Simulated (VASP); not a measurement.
# K in VASP: a series of runs

Runs on K. Level: PBEsol. Tasks: single point.

All numbers are computed with VASP 6.6.1; they aren't measurements. Logs are shortened: lines on timing, memory, paths and dates and some standing lists are left out, and cuts for length are marked.

### Step 1. The cell of the first run

It takes space group P2_1/m (No. 11, monoclinic). Conventional cell: a = 4.388 Å, b = 8.182 Å, c = 4.584 Å, α = 90.00°, β = 116.22°, γ = 90.00°. Within 5.8 Å of K (site symmetry m) lie 12 K at 4.39 to 5.13 Å.

### Step 2. Single point, PBEsol (strained and its atoms moved)

File INCAR:

```
ALGO = Fast ; EDIFF = 1E-6
ENCUT = 520 ; GGA = PS
ISIF = 2 ; ISMEAR = 0
LASPH = T ; LCHARG = F
LREAL = F ; LWAVE = F
NBANDS = 16 ; NELM = 80
PREC = Accurate ; SIGMA = 0.1
```

File KPOINTS:

```
k-points
0
Gamma
  10 10 6
```

File POSCAR:

```
K
1.0
    2.4631094912     -4.0530077294      0.0000000000
    2.1163102278      3.8441231152      0.0000000000
    0.0000000000      0.0000000000      8.1817647638
K
2
Direct
    0.8757169711      0.1844948273      0.2500000000
    0.1242830289      0.8155051727      0.7500000000
```

Potentials or basis: VASP PAW PBE potentials, release 64 (K_sv).

Started as:

```sh
> cat potpaw_PBE.64/K_sv/POTCAR > POTCAR
> mpirun -np 1 vasp_std > vasp.out
```

OUTCAR:

```text
EDIFF = 1E-6
   ENCUT = 520
   GGA = PS
   ISIF = 2
   ISMEAR = 0
   LASPH = T
   LREAL = F
   NELM = 80
   PREC = Accurate

 ion  position               nearest neighbor table
   1  0.876  0.184  0.250-
   2  0.124  0.816  0.750-

  Warning from LATTYP: Monoclinic adjustment (A1->A3, A2->A1, A3->A2)!
  Warning from LATTYP: Got some problem with cell dimensions!
  Tried to take original basis but could not verify dimensions!
  LATTYP: Found a simple monoclinic cell.
 ALAT       =     4.3881717725
 B/A-ratio  =     1.8645042145
 C/A-ratio  =     1.0446676860
 COS(beta)  =    -0.4418580927

  Lattice vectors:

 A1 = (   2.1163102278,   3.8441231152,   0.0000000000)
 A2 = (   0.0000000000,   0.0000000000,  -8.1817647638)
 A3 = (  -4.5794197190,   0.2088846142,   0.0000000000)

Analysis of symmetry for initial positions (statically):
=====================================================================
 Subroutine PRICEL returns:
 Original cell was already a primitive cell.

 Routine SETGRP: Setting up the symmetry group for a
 simple monoclinic supercell.

 Subroutine GETGRP returns: Found  4 space group operations
 (whereof  2 operations were pure point group operations)
 out of a pool of  4 trial point group operations.

The static configuration has the point symmetry S_2 .
 The point group associated with its full space group is C_2h.

Analysis of symmetry for dynamics (positions and initial velocities):
=====================================================================
 Subroutine PRICEL returns:
 Original cell was already a primitive cell.

 Routine SETGRP: Setting up the symmetry group for a
 simple monoclinic supercell.

 Subroutine GETGRP returns: Found  4 space group operations
 (whereof  2 operations were pure point group operations)
 out of a pool of  4 trial point group operations.

The dynamic configuration has the point symmetry S_2 .
 The point group associated with its full space group is C_2h.

 Subroutine INISYM returns: Found  4 space group operations
 (whereof  2 operations are pure point group operations),
 and found     1 'primitive' translations

----------------------------------------------------------------------------------------

                                     Primitive cell

  volume of cell :     147.6475

  direct lattice vectors                    reciprocal lattice vectors
     2.463109491 -4.053007729  0.000000000     0.213018986 -0.117273626  0.000000000
     2.116310228  3.844123115  0.000000000     0.224594158  0.136491228  0.000000000
     0.000000000  0.000000000  8.181764764     0.000000000  0.000000000  0.122223020

  length of vectors
     4.742760801  4.388171773  8.181764764     0.243167004  0.262816269  0.122223020

  position of ions in fractional coordinates (direct lattice)
     0.875716971  0.184494827  0.250000000
     0.124283029  0.815505173  0.750000000

  ion indices of the primitive-cell ions
   primitive index   ion index
                 1           1
                 2           2

----------------------------------------------------------------------------------------

 KPOINTS: k-points

Automatic generation of k-mesh.
 Grid dimensions read from file:
 generate k-points for:   10   10    6

 Generating k-lattice:

  Cartesian coordinates                     Fractional coordinates (reciprocal lattice)
     0.021301899 -0.011727363  0.000000000     0.100000000  0.000000000  0.000000000
     0.022459416  0.013649123  0.000000000    -0.000000000  0.100000000  0.000000000
     0.000000000  0.000000000  0.020370503     0.000000000  0.000000000  0.166666667

  Length of vectors
     0.024316700  0.026281627  0.020370503

  Shift w.r.t. Gamma in fractional coordinates (k-lattice)
     0.000000000  0.000000000  0.000000000

 Subroutine IBZKPT returns following result:
 ===========================================

 Found    208 irreducible k-points:

 Following reciprocal coordinates:
            Coordinates               Weight
  0.000000  0.000000  0.000000      1.000000
  0.100000 -0.000000  0.000000      2.000000
  0.200000 -0.000000  0.000000      2.000000
  0.300000 -0.000000  0.000000      2.000000
  0.400000 -0.000000  0.000000      2.000000
  0.500000 -0.000000  0.000000      1.000000
[... 16 lines left out ...]
 -0.400000  0.200000  0.000000      2.000000
 -0.300000  0.200000  0.000000      2.000000
 [... further k-points ...]
   k-points           NKPTS =    208   k-points in BZ     NKDIM =    208   number of bands    NBANDS=     16
   number of dos      NEDOS =    301   number of ions     NIONS =      2
   total plane-waves  NPLWV =  82944
   dimension x,y,z NGX =    36 NGY =   36 NGZ =   64
   dimension x,y,z NGXF=    72 NGYF=   72 NGZF=  128
   ions per type =               2
   NGX,Y,Z   is equivalent  to a cutoff of  12.62, 13.64, 13.00 a.u.
   NGXF,Y,Z  is equivalent  to a cutoff of  25.24, 27.28, 26.01 a.u.
 SYSTEM =  unknown system
   PREC   = accura    normal or accurate (medium, high low for compatibility)
   ISTART =      0    job   : 0-new  1-cont  2-samecut
   ICHARG =      2    charge: 1-file 2-atom 10-const
   ISPIN  =      1    spin polarized calculation?
   LNONCOLLINEAR =      F non collinear calculations
   LSORBIT =      F    spin-orbit coupling
   LASPH  =      T    aspherical Exc in radial PAW
   ENCUT  =  520.0 eV  38.22 Ry    6.18 a.u.   8.82  8.16 15.21*2*pi/ulx,y,z
   NELM   =     80;   NELMIN=  2; NELMDL= -5     # of ELM steps
   EDIFF  = 0.1E-05   stopping-criterion for ELM
   LREAL  =      F    real-space projection
   EDIFFG = 0.1E-04   stopping-criterion for IOM
   NSW    =      0    number of steps for IOM
   IBRION =     -1    ionic relax: 0-MD 1-quasi-New 2-CG
   NFREE  =      0    steps in history (QN), initial steepest desc. (CG)
   ISIF   =      2    stress and relaxation
   ISYM   =      2    0-nonsym 1-usesym 2-fastsym
   POTIM  = 0.5000    time-step for ionic-motion
   TEBEG  =    0.0;   TEEND  =   0.0 temperature during run
   PSTRESS=    0.0 pullay stress
   NELECT =      18.0000    total number of electrons
   NUPDOWN=      -1.0000    fix difference up-down
   EMIN   =  10.00;   EMAX   =-10.00  energy-range for DOS
   EFERMI =   0.00;   METHOD = LEGACY
   ISMEAR =     0;   SIGMA  =   0.10  broadening in eV -4-tet -1-fermi 0-gaus
   EFERMI_NEDOS =   21; number of points for ismear=-14 and -15
   IALGO  =     68    algorithm
   IMIX   =      4    mixing-type and parameters
     AMIX     =   0.40;   BMIX     =  1.00
     AMIX_MAG =   1.60;   BMIX_MAG =  1.00
  volume/ion in A,a.u.               =      73.82       498.19
  Fermi-wavevector in a.u.,A,eV,Ry     =   0.811753  1.533990  8.965454  0.658942
  Thomas-Fermi vector in A             =   1.921170
   LORBIT       =      0    0 simple, 1 ext, 2 COOP (PROOUT), +10 PAW based schemes
   GGA     = PS    functional components
   LHFCALC =     F    Hartree Fock is set to
   AEXX    =    0.0000 exact exchange contribution
   IVDW    =     0    specifies the selected vdW correction
   LEPSILON=     F    determine dielectric tensor
   LRPA    =     F    only Hartree local field effects (RPA)
 non-spin polarized calculation
 RMM-DIIS sequential band-by-band and
 Gauss-broadening in eV      SIGMA  =   0.10
  energy-cutoff  :      520.00
  volume of cell :      147.65
 maximum number of plane-waves:      4012
   NGX = 17   NGY = 17   NGZ = 31

 number of electron      18.0000002 magnetization

 Free energy of the ion-electron system (eV)
  ---------------------------------------------------
  ext. energy  EPLUGINS =         0.00000000
  ---------------------------------------------------
  free energy    TOTEN  =        -2.24056568 eV

  energy without entropy =       -2.23391439  energy(sigma->0) =       -2.23724003

 E-fermi :  -0.1612     XC(G=0):  -5.6855

 val. band max:       -0.1622341520   @ k =  -0.4000   0.2000   0.3333
 cond. band min:      -0.1436650774   @ k =   0.5000   0.1000   0.3333
 fundamental gap:      0.0185690746
 Fermi energy:        -0.1611940589

 k-point     1 :       0.0000    0.0000    0.0000
  band No.  band energies     occupation
      1     -32.1842      2.00000
      2     -32.1817      2.00000
      3     -15.7487      2.00000
      4     -15.6979      2.00000
      5     -15.6953      2.00000
      6     -15.6948      2.00000
[... 8 lines left out ...]
     15       4.4102      0.00000
     16       4.7895      0.00000

 k-point     2 :       0.1000   -0.0000    0.0000
  band No.  band energies     occupation
      1     -32.1839      2.00000
      2     -32.1814      2.00000
      3     -15.7472      2.00000
      4     -15.7014      2.00000
      5     -15.6991      2.00000
      6     -15.6988      2.00000
[... 8 lines left out ...]
     15       4.4652      0.00000
     16       4.6021      0.00000

 k-point     3 :       0.2000   -0.0000    0.0000
  band No.  band energies     occupation
      1     -32.1830      2.00000
      2     -32.1808      2.00000
      3     -15.7433      2.00000
      4     -15.7172      2.00000
      5     -15.7133      2.00000
      6     -15.7018      2.00000
[... 8 lines left out ...]
     15       3.9240      0.00000
     16       4.6653      0.00000

 k-point     4 :       0.3000   -0.0000    0.0000
  band No.  band energies     occupation
      1     -32.1820      2.00000
      2     -32.1800      2.00000
      3     -15.7382      2.00000
      4     -15.7366      2.00000
      5     -15.7309      2.00000
      6     -15.7053      2.00000
[... 8 lines left out ...]
     15       4.1388      0.00000
     16       4.5422      0.00000
[... 324 lines left out ...]
 k-point    22 :       0.5000    0.2000    0.0000
  band No.  band energies     occupation
      1     -32.1802      2.00000
      2     -32.1787      2.00000
      3     -15.7428      2.00000
      4     -15.7372      2.00000
      5     -15.7303      2.00000
      6     -15.7280      2.00000
[... 8 lines left out ...]
     15       3.3583      0.00000
     16       4.0843      0.00000

 k-point    23 :      -0.4000    0.2000    0.0000
  band No.  band energies     occupation
      1     -32.1810      2.00000
      2     -32.1793      2.00000
      3     -15.7349      2.00000
      4     -15.7321      2.00000
      5     -15.7321      2.00000
      6     -15.7205      2.00000
[... 8 lines left out ...]
     15       3.4728      0.00000
     16       4.2806      0.00000

 k-point    24 :      -0.3000    0.2000    0.0000
  band No.  band energies     occupation
      1     -32.1818      2.00000
      2     -32.1799      2.00000
      3     -15.7367      2.00000
      4     -15.7302      2.00000
      5     -15.7245      2.00000
      6     -15.7092      2.00000
[... 8 lines left out ...]
     15       4.0424      0.00000
     16       4.1605      0.00000

 [... further k-points ...]
[... 5 lines left out ...]
  --------------------------------------------------------------------------------------
  -------------------------------------------------------------------------------------
  Total        0.0031749      0.1331708     -0.4194276      0.2017703      0.0000000      0.0000000
  in kB        0.0344518      1.4450861     -4.5513647      2.1894847      0.0000000      0.0000000
  external PRESSURE =      -1.0239423 kB  Pullay stress =       0.0000000 kB

 VOLUME and BASIS-vectors are now :
 -----------------------------------------------------------------------------
  energy-cutoff  :      520.00
  volume of cell :      147.65
      direct lattice vectors                 reciprocal lattice vectors
     2.463109491 -4.053007729  0.000000000     0.213018986 -0.117273626  0.000000000
     2.116310228  3.844123115  0.000000000     0.224594158  0.136491228  0.000000000
     0.000000000  0.000000000  8.181764764     0.000000000  0.000000000  0.122223020

 POSITION                                       TOTAL-FORCE (eV/Angst)
 -----------------------------------------------------------------------------------
      2.54744     -2.84007      2.04544        -0.023175      0.008984      0.000000
      2.03198      2.63118      6.13632         0.023175     -0.008984      0.000000
 -----------------------------------------------------------------------------------
    total drift:                                0.000000     -0.000000      0.000000

  FREE ENERGIE OF THE ION-ELECTRON SYSTEM (eV)
  ---------------------------------------------------
  free  energy   TOTEN  =        -2.2405656798 eV

  energy  without entropy=       -2.2339143862  energy(sigma->0) =       -2.23724003
```

It took 7.8 min on 1 thread of Intel Xeon 8259CL, shared host; peak memory 0.54 GiB.

Results:

* Free energy: -2.2406 eV
* Pressure: -0.1 GPa
* Largest force: 0.025 eV/Å
* Band gap on the k mesh: zero (bands 9 and 10 overlap by 2.66 eV)

Forces in eV/Å, atoms in the order of the input:
```
K   -0.023  0.009  0.000
K    0.023 -0.009  0.000
```

Stress tensor (GPa, compression positive):
```
 0.00  0.22  0.00
 0.22  0.14  0.00
 0.00  0.00 -0.46
```

Levels at points of the mesh, in eV from the Fermi level:
```tsv
k point	band 6	band 7	band 8	band 9	band 10	band 11	band 12	band 13
(0.00, 0.00, 0.00)	-15.53	-15.53	-15.53	-2.17	0.02	0.28	3.64	3.95
(0.50, 0.00, 0.00)	-15.55	-15.54	-15.53	0.05	0.23	1.39	1.88	2.18
(0.00, 0.50, 0.00)	-15.55	-15.55	-15.55	0.43	0.53	1.70	1.99	2.24
(0.50, 0.50, 0.00)	-15.55	-15.55	-15.54	0.29	0.37	1.63	2.01	2.08
(0.00, 0.00, 0.50)	-15.53	-15.53	-15.53	-1.54	-1.54	2.32	2.32	3.95
(0.50, 0.00, 0.50)	-15.55	-15.54	-15.54	0.54	0.54	0.72	0.72	3.04
(0.00, 0.50, 0.50)	-15.55	-15.55	-15.55	0.79	0.79	1.10	1.10	2.86
(0.50, 0.50, 0.50)	-15.55	-15.55	-15.55	0.67	0.67	0.94	0.94	2.89
```

Caveat: the cell differs from its parent crystal (strained and its atoms moved); the PAW data sets were made with another functional, which shifts forces and pressure a little.

### Step 3. Single point, PBEsol

This run uses another cell than the first one, of 77.09 Å³/atom.

File INCAR:

```
ALGO = Fast ; EDIFF = 1E-7
ENCUT = 520 ; GGA = PS
ISIF = 2 ; ISMEAR = 0
LASPH = True ; LCHARG = False
LREAL = False ; LWAVE = False
NBANDS = 16 ; NELM = 100
PREC = Accurate ; SIGMA = 0.1
```

KPOINTS is that of step 2.

File POSCAR:

```
K
1.0
    2.4379623500     -4.0476104500      0.0000000000
    2.4379623500      4.0476104500      0.0000000000
    0.0000000000      0.0000000000      7.8117980100
K
2
Direct
    0.8206130200      0.1793869800      0.2500000000
    0.1970174078      0.8539267752      0.7570636747
```

Potentials or basis: VASP PAW PBE potentials, release 64 (K_sv).

Started as:

```sh
> cat potpaw_PBE.64/K_sv/POTCAR > POTCAR
> mpirun -np 1 vasp_std > vasp.out
```

Run time: 6.1 min. Hardware: 1 thread of Intel Xeon 6975P-C (Granite Rapids), shared host; peak memory 0.7 GiB.

It converged, with:

```
Free energy            : -2.2608 eV
Pressure               : -0.3 GPa
Largest force          : 0.021 eV/Å
Band gap on the k mesh : zero (bands 9 and 10 overlap by 2.32 eV)
```

Forces in eV/Å, atoms in the order of the input:
```
K    0.010  0.000  0.019
K   -0.010  0.000 -0.019
```

Stress tensor (GPa, compression positive):
```
-0.29 -0.03  0.00
-0.03 -0.21  0.00
 0.00  0.00 -0.29
```

Levels at points of the mesh, in eV from the Fermi level:
```csv
k point,band 6,band 7,band 8,band 9,band 10,band 11,band 12,band 13
"(0.00, 0.00, 0.00)",-15.52,-15.52,-15.52,-2.08,0.32,0.54,3.87,4.10
"(0.50, 0.00, 0.00)",-15.54,-15.54,-15.53,0.10,0.21,1.69,2.01,2.14
"(0.00, 0.50, 0.00)",-15.54,-15.53,-15.53,0.08,0.22,1.63,1.98,2.23
"(0.50, 0.50, 0.00)",-15.55,-15.53,-15.53,0.21,0.35,1.66,1.95,2.41
"(0.00, 0.00, 0.50)",-15.53,-15.53,-15.53,-1.41,-1.38,2.68,2.75,3.97
"(0.50, 0.00, 0.50)",-15.54,-15.54,-15.53,0.59,0.59,0.81,0.81,3.03
"(0.00, 0.50, 0.50)",-15.54,-15.54,-15.53,0.59,0.60,0.80,0.80,3.06
"(0.50, 0.50, 0.50)",-15.54,-15.54,-15.54,0.71,0.72,0.92,0.93,3.04
```

Caveat: the PAW data sets were made with another functional, which shifts forces and pressure a little.
